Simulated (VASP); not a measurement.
Write the native input for VASP 6.6.1 that does the following.

```yaml
Task: single point
Functional: RPBE
Potentials_or_basis: VASP PAW PBE potentials, release 64 (B, N)
Cutoff: 520 eV
k_mesh: 12 × 12 × 1
Occupations: fermi-dirac, width 0.05 eV
Spin: no spin polarisation
Dipole_correction: yes
k_mesh_for_the_DOS: 18 × 18 × 1
Occupations_for_the_DOS: tetrahedron
Further_INCAR_settings: ALGO = Normal; EDIFF = 1e-07; NBANDS = 26
```

The system is BN, a slab with vacuum.

```
B N
1.0
     2.50399    0.00000    0.00000
    -1.25200    2.16852    0.00000
     0.00000    0.00000   24.99180
B N
4 4
Cartesian
  1.2520 0.7228 7.5000
  0.0000 1.4457 10.8306
  1.2520 0.7228 14.1612
  0.0000 1.4457 17.4918
  0.0000 1.4457 7.5000
  1.2520 0.7228 10.8306
  0.0000 1.4457 14.1612
  1.2520 0.7228 17.4918
```

One way to write it, as run:

POSCAR

```
BN
1.0
    2.5039917043      0.0000000000      0.0000000000
   -1.2519958521      2.1685204268      0.0000000000
    0.0000000000      0.0000000000     24.9918000000
B N
4 4
Direct
    0.6666666667      0.3333333334      0.3000984323
    0.3333333333      0.6666666666      0.4333661441
    0.6666666667      0.3333333334      0.5666338559
    0.3333333333      0.6666666666      0.6999015677
    0.3333333333      0.6666666666      0.3000984323
    0.6666666667      0.3333333334      0.4333661441
    0.3333333333      0.6666666666      0.5666338559
    0.6666666667      0.3333333334      0.6999015677
```

INCAR.step1

```
SYSTEM = BN
PREC     = Accurate       ! precision mode
ENCUT    = 520            ! plane-wave cutoff, eV
EDIFF    = 1E-7           ! SCF threshold, eV
ISMEAR   = -1             ! smearing method
SIGMA    = 0.05           ! smearing width, eV
LREAL    = .FALSE.        ! projectors in reciprocal space
LASPH    = .TRUE.         ! aspherical terms in the spheres
NELM     = 60             ! most SCF steps
ALGO     = Normal         ! electronic algorithm
ISIF     = 2              ! what is computed and relaxed
LWAVE    = .FALSE.        ! write WAVECAR
LCHARG   = .TRUE.         ! write CHGCAR
LDIPOL   = .TRUE.       
IDIPOL   = 3            
DIPOL    = 0.5 0.5 0.500
GGA      = RP             ! functional
NBANDS   = 26             ! bands
```

KPOINTS.step1

```
regular mesh
0
G
  12 12 1
  0 0 0
```

INCAR.step2

```
SYSTEM = BN
PREC     = Accurate       ! precision mode
ENCUT    = 520            ! plane-wave cutoff, eV
EDIFF    = 1E-7           ! SCF threshold, eV
ISMEAR   = -5             ! smearing method
SIGMA    = 0.05           ! smearing width, eV
LREAL    = .FALSE.        ! projectors in reciprocal space
LASPH    = .TRUE.         ! aspherical terms in the spheres
NELM     = 60             ! most SCF steps
ALGO     = Normal         ! electronic algorithm
ISIF     = 2              ! what is computed and relaxed
LWAVE    = .FALSE.        ! write WAVECAR
LCHARG   = .FALSE.        ! write CHGCAR
LDIPOL   = .TRUE.       
IDIPOL   = 3            
DIPOL    = 0.5 0.5 0.500
GGA      = RP             ! functional
LORBIT   = 11             ! projections on sites
NBANDS   = 26             ! bands
NEDOS    = 2001           ! points of the DOS
ICHARG   = 11             ! starting density
```

KPOINTS.step2

```
regular mesh
0
G
  18 18 1
  0 0 0
```

Potentials or basis: VASP PAW PBE potentials, release 64 (B, N).

Launch:

```console
$ cat potpaw_PBE.64/B/POTCAR potpaw_PBE.64/N/POTCAR > POTCAR
$ cp INCAR.step1 INCAR
$ cp KPOINTS.step1 KPOINTS
$ mpirun -np 1 vasp_std > vasp.out
$ cp INCAR.step2 INCAR
$ cp KPOINTS.step2 KPOINTS
$ mpirun -np 1 vasp_std > vasp.out
```

It gave:

| Quantity | Value |
| --- | --- |
| Valence electrons inside the program's atomic spheres | B 2.18; N 4.03 |

Wall time 110 s on 1 thread of Intel(R) Xeon(R) 6975P-C (Granite Rapids), on a shared host, peak memory 0.29 GiB.
